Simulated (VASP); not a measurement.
Runs of VASP 6.6.1 on SrO. The structure is that of space group P-6m2 (No. 187), or close to it. The cells are those of the table. The cell was generated, and may not be a known phase.

```csv
task,level,cell,k mesh,smearing,gap on the mesh (eV),pressure (GPa),relaxed volume (Å³/atom)
single point,PBE,"a = 3.531, b = 3.531, c = 3.207 Å, angles 90.0, 90.0, 120.0°, 2 atoms",6 × 6 × 6,gaussian 0.1 eV,(a),(b),-
single point,revPBE,"a = 3.567, b = 3.567, c = 3.236 Å, angles 90.0, 90.0, 120.0°, 2 atoms",6 × 6 × 8,gaussian 0.02 eV,2.86,(c),-
relaxation of cell and atoms,PBE,"relaxed from a = 3.531, b = 3.531, c = 3.207 Å, angles 90.0, 90.0, 120.0°, 2 atoms",6 × 6 × 6,gaussian 0.1 eV,2.77,-0.1,17.46
relaxation of cell and atoms,revPBE,"relaxed from a = 3.531, b = 3.531, c = 3.207 Å, angles 90.0, 90.0, 120.0°, 2 atoms",6 × 6 × 8,gaussian 0.02 eV,2.84,0.0,17.93
```

Alike in all rows: potentials or basis VASP PAW PBE potentials, release 64 (Sr_sv, O); no spin polarisation; cutoff (eV) 600.

**Question.** Estimate the missing entries.

**Answer.** (a) 2.80; (b) 0.6; (c) 0.4.

Caveats: the PAW data sets were made with another functional, which shifts forces and pressure a little (at least some runs).

A k mesh can miss the band edges, and the runs leave out spin-orbit coupling on Sr.

Wall times with 2 atoms in the input: PBE single point, 14 s; PBE cell relaxation, 18 s; revPBE single point, 19 s; revPBE cell relaxation, 38 s. They ran on one MPI rank of Intel Xeon Platinum 8488C (Sapphire Rapids). Launch command: `mpirun -np 1 vasp_std > vasp.out`. The times give a sense of scale, and aren't a controlled comparison. The hosts were shared, so the times are rough.
